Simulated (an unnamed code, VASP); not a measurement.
# BeMo in VASP and in the unnamed code

File INCAR:

```
ALGO     = Normal         # electronic algorithm
EDIFF    = 1E-7           # SCF threshold, eV
EDIFFG   = -0.01          # ionic threshold
ENCUT    = 600            # plane-wave cutoff, eV
GGA      = PE             # functional
IBRION   = 2              # ionic algorithm
ISIF     = 3              # what is computed and relaxed
ISMEAR   = 0              # smearing method
LASPH    = T              # aspherical terms in the spheres
LCHARG   = F              # write CHGCAR
LREAL    = F              # projectors in reciprocal space
LWAVE    = F              # write WAVECAR
NELM     = 100            # most SCF steps
NSW      = 100            # ionic steps
PREC     = Accurate       # precision mode
SIGMA    = 0.1            # smearing width, eV
```

KPOINTS

```
k-points
0
Gamma
  20 20 20
```

The input POSCAR:

```
BeMo
1.0
    0.0000000000      2.3063577022      2.3063577022
    2.3063577022      0.0000000000      2.3063577022
    2.3063577022      2.3063577022      0.0000000000
Be Mo
1 1
Direct
    0.0000000000      0.0000000000      0.0000000000
    0.5000000000      0.5000000000      0.5000000000
```

Input for the unnamed code:

```yaml
crystal:
  lattice:
    - [0.0, 2.3063577022, 2.3063577022]
    - [2.3063577022, 0.0, 2.3063577022]
    - [2.3063577022, 2.3063577022, 0.0]
  atoms:
    - { symbol: Be, position: [0.0, 0.0, 0.0] }
    - { symbol: Mo, position: [0.5, 0.5, 0.5] }
basis:
  ecutwfc: 420
kpoints:
  mp_grid: { grid: [20, 20, 20] }
hamiltonian:
  xc: pbe
scf:
  occupations: { method: gaussian, width: 0.1 }
output:
  forces: true
  stress: true
  eigenvalues: true
relax:
  adjacent_minimum: "off"
  f_tol: 0.01
  max_steps: 80
  cell: { stress_tol: 0.05 }
```

Alike in both runs: task relaxation of cell and atoms; functional PBE; k mesh 20 × 20 × 20; occupations gaussian, width 0.1 eV; no spin polarisation.

|  | VASP | unnamed code |
| --- | --- | --- |
| version | VASP 6.6.1 | unnamed code |
| potentials or method | VASP PAW PBE potentials, release 64 (Be, Mo_sv) | scalar-relativistic, plane waves, PAW |
| plane-wave cutoff (eV) | 600 | 420 |
| valence electrons in the cell | 16 | 16 |

|  | VASP | unnamed code | unnamed code less VASP |
| --- | --- | --- | --- |
| gap on the k mesh at the Fermi level, each at its own relaxed structure (eV) | none | none | - |
| relaxed volume (Å³/atom) | 12.27 | 12.25 | -0.022 |
| relaxed length of the cell vector where the two differ most in proportion (Å) | 3.262 | 3.260 | -0.0019 |

A gap of «none» marks a metal or a gap that the smearing closes.

Noted on VASP's run: the relaxation stopped at its first step, so nothing moved.

How long it took:

- unnamed code: 29 s of wall time on 1 thread of an Arm Neoverse N1, started by `dft run input.yaml --threads 1 --pin off --max-ram 2560MiB --backend cpu --events-out ev --progress --plain --runs-dir out`.

Each run was timed once on a host shared with other jobs, which can slow it. The unnamed code's time covers its whole relaxation, of 4 steps. The unnamed code was a development build.
